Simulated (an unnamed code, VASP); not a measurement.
## MnS in VASP and in the unnamed code

```
Mn S
1.0
     0.00000    2.65431    2.65431
     2.65431    0.00000    2.65431
     2.65431    2.65431    0.00000
Mn S
1 1
Cartesian
  0.0000 0.0000 0.0000
  2.6543 2.6543 2.6543
```

Alike in both runs: task single point; functional PBE; k mesh 8 × 8 × 8; occupations gaussian, width 0.05 eV; collinear spin; Hubbard terms Mn d U = 3.9 eV.

```csv
,VASP,unnamed code
version,VASP 6.6.1,unnamed code
potentials or method,"VASP PAW PBE potentials, release 64 (Mn_pv, S)","scalar-relativistic, plane waves, PAW"
plane-wave cutoff (eV),520,420
valence electrons in the cell,19,21
```

The unnamed code gave:

- gap on the k mesh at the Fermi level (eV): 0.91
- least direct gap on the mesh (eV): 2.65
- pressure (GPa): 0.0
- net moment per atom (μB): 2.50
- size of the moment on the site where the two differ most (μB): 4.54

Problem. Which values does VASP return?

Solution. gap on the k mesh at the Fermi level (eV): 0.89; least direct gap on the mesh (eV): 2.70; pressure (GPa): -0.6; net moment per atom (μB): 2.50; size of the moment on the site where the two differ most (μB): 4.61.

Site moments also hang on the region over which each program counts them. The programs project onto different local orbitals, so the same U acts differently, and such runs can settle in different states. VASP's potentials hold 19 valence electrons a cell and the unnamed code's 21, so a difference there can come from the potentials and not from the codes. The unnamed code's warnings: stability check not made.

Time and hardware:

|  | VASP | unnamed code |
| --- | --- | --- |
| wall time | not given | 2.5 s |
| run on | 1 core | 2 threads |
| processor | virtual AMD Turin | Arm Neoverse V2 |
| launch command | `mpirun -np 1 vasp_std > vasp.out` | `dft run input.yaml --threads 2 --pin off --max-ram 5120MiB --backend cpu --events-out ev --progress --plain --runs-dir out` |

Each time is that of a single run on a shared host, so it is rough. A run may also have computed things that aren't shown. The unnamed code was a development build. These times show the scale of the cost.
